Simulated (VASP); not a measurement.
The system is Sn.

```
Sn
1.0
     3.20899    0.00000    0.00000
    -1.60450    2.77907    0.00000
     0.00000    0.00000    6.17122
Sn
2
Cartesian
  0.0000 1.8527 1.5428
  1.6045 0.9264 4.6284
```

This isn't the form of Sn at room conditions, which is tetragonal (white tin).

| Quantity | Value |
| --- | --- |
| Program | VASP 6.6.1 |
| Task | relaxation of cell and atoms |
| Functional | r2SCAN |
| Potentials or basis | VASP PAW PBE potentials, release 64 (Sn_d) |
| Cutoff | 600 eV |
| k mesh | 18 × 18 × 8 |
| Occupations | gaussian, width 0.1 eV |
| Spin | no spin polarisation |

At the start: pressure 0.4 GPa; volume 27.52 Å³/atom.

Q: How do energy, volume and symmetry change on relaxing?

A: Over 7 steps the energy falls by 47.8 meV/atom and the volume is 27.02 Å³/atom (-1.8 %); space group P6_3/mmc (No. 194, to 0.1 Å) before and after.

Step by step:
```csv
step,energy change (eV),largest force (eV/Å),pressure (GPa),volume (Å³)
1,0.0000,0.0000,0.42,55.04
2,-0.0527,0.0000,-0.67,55.56
3,-0.0826,0.0000,-1.88,56.16
4,-0.0830,0.0000,-1.71,56.06
5,-0.0920,0.0000,0.65,53.36
6,-0.0952,0.0000,-0.21,54.22
7,-0.0957,0.0000,0.01,54.03
```

Final structure:
```
Sn
1.0
     3.32052    0.00000    0.00000
    -1.66026    2.87565    0.00000
     0.00000    0.00000    5.65842
Sn
2
Direct
  0.33333 0.66667 0.25000
  0.66667 0.33333 0.75000
```

Caveat: the PAW data sets were made with another functional, which shifts forces and pressure a little.

The r2SCAN cell relaxation behind this (2 atoms in its input) took 1.9 h of wall time on one MPI rank of virtual AMD Turin. The command was `mpirun -np 1 vasp_std > vasp.out`. The host was shared, so the time is rough.
